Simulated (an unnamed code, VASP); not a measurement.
One calculation of CdPtC6N6, two programs

```
Cd Pt C N
1.0
     0.00000    5.47370    5.47370
     5.47370    0.00000    5.47370
     5.47370    5.47370    0.00000
Cd Pt C N
1 1 6 6
Direct
  0.50000 0.50000 0.50000
  0.00000 0.00000 0.00000
  0.18327 0.18327 0.81673
  0.81673 0.81673 0.18327
  0.81673 0.18327 0.18327
  0.18327 0.81673 0.81673
  0.18327 0.81673 0.18327
  0.81673 0.18327 0.81673
  0.28899 0.28899 0.71101
  0.71101 0.71101 0.28899
  0.71101 0.28899 0.28899
  0.28899 0.71101 0.71101
  0.28899 0.71101 0.28899
  0.71101 0.28899 0.71101
```

Alike in both runs: functional PBE; k mesh 5 × 5 × 5; occupations fermi-dirac, width 0.05 eV; no spin polarisation.

The unnamed code relaxed the structure, and its values are those at the end. VASP's run is a single point on that final structure, the one shown.

|  | VASP | unnamed code |
| --- | --- | --- |
| version | VASP 6.6.1 | unnamed code |
| potentials or method | VASP PAW PBE potentials, release 64 (Cd, Pt, C, N) | plane-wave PAW, scalar-relativistic |
| plane-wave cutoff (eV) | 520 | 420 |
| valence electrons in the cell | 76 | 92 |

|  | VASP | unnamed code | unnamed code less VASP |
| --- | --- | --- | --- |
| gap on the k mesh at the Fermi level (eV) | 5.34 | 5.38 | +0.041 |
| pressure (GPa) | 1.9 | 1.4 | -0.43 |
| rms of the force components (eV/Å) | 0.239 | 0.000 | -0.2389 |

One of these differences is far larger than is usual between the two programs; its cause wasn't traced. VASP's potentials hold 76 valence electrons a cell and the unnamed code's 92, so a difference there can come from the potentials and not from the codes. The unnamed code's warnings: stress scf threshold loose, xc potential rough in thin density.

Neither program's run includes spin-orbit coupling. Noted on VASP's run: the standard files for N, O and F lose accuracy on very short bonds.

How long it took:

- unnamed code: 106 s of wall time on 1 thread of an Arm Neoverse V1, started by `dft run input.yaml --threads 1 --pin off --max-ram 3072MiB --backend cpu --events-out ev --progress --plain --runs-dir out`.

Each run was timed once on a host shared with other jobs, which can slow it. The unnamed code's time covers its whole relaxation, of 7 steps. The unnamed code was a development build. These times show the scale of the cost.
